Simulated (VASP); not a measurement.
Set up this calculation in VASP 6.6.1, as the native input.

```yaml
Task: single point
Functional: PBE
Potentials_or_basis: VASP PAW PBE potentials, release 64 (Ta_pv, N)
Cutoff: 520 eV
k_mesh: 18 × 18 × 18
Occupations: gaussian, width 0.1 eV
Spin: no spin polarisation
Dipole_correction: no
Further_INCAR_settings: ALGO = Normal; EDIFF = 1e-06; NBANDS = 20
```

The structure of Ta2N lies in POSCAR:

```
Ta2N
1.0
    1.5067006438      0.8698940223      5.1537139521
   -1.5067006438      0.8698940223      5.1537139521
    0.0000000000     -1.7397880445      5.1537139521
Ta N
2 1
Direct
    0.2466621282      0.2466621282      0.2466621282
    0.7533378718      0.7533378718      0.7533378718
    0.0000000000      0.0000000000      0.0000000000
```

The input as run:

INCAR

```
ALGO = Normal
EDIFF = 1E-6
ENCUT = 520
GGA = PE
ISIF = 2
ISMEAR = 0
LASPH = T
LCHARG = F
LREAL = F
LWAVE = F
NBANDS = 20
NELM = 100
PREC = Accurate
SIGMA = 0.1
```

KPOINTS

```
k-points
0
Gamma
  18 18 18
```

Potentials or basis: VASP PAW PBE potentials, release 64 (Ta_pv, N).

Run with:

```console
$ cat potpaw_PBE.64/Ta_pv/POTCAR potpaw_PBE.64/N/POTCAR > POTCAR
$ mpirun -np 1 vasp_std > vasp.out
```

It gave:

```
Pressure               : 0.4 GPa
Largest force          : 0.047 eV/Å
Band gap on the k mesh : zero (an odd number of electrons rules out a gap without spin polarisation)
```

Caveat: spin-orbit coupling is left out, which moves the levels of the heavy elements.

Wall time 32 min on 1 thread of AMD EPYC 7R13 (shared host), peak memory 0.55 GiB.
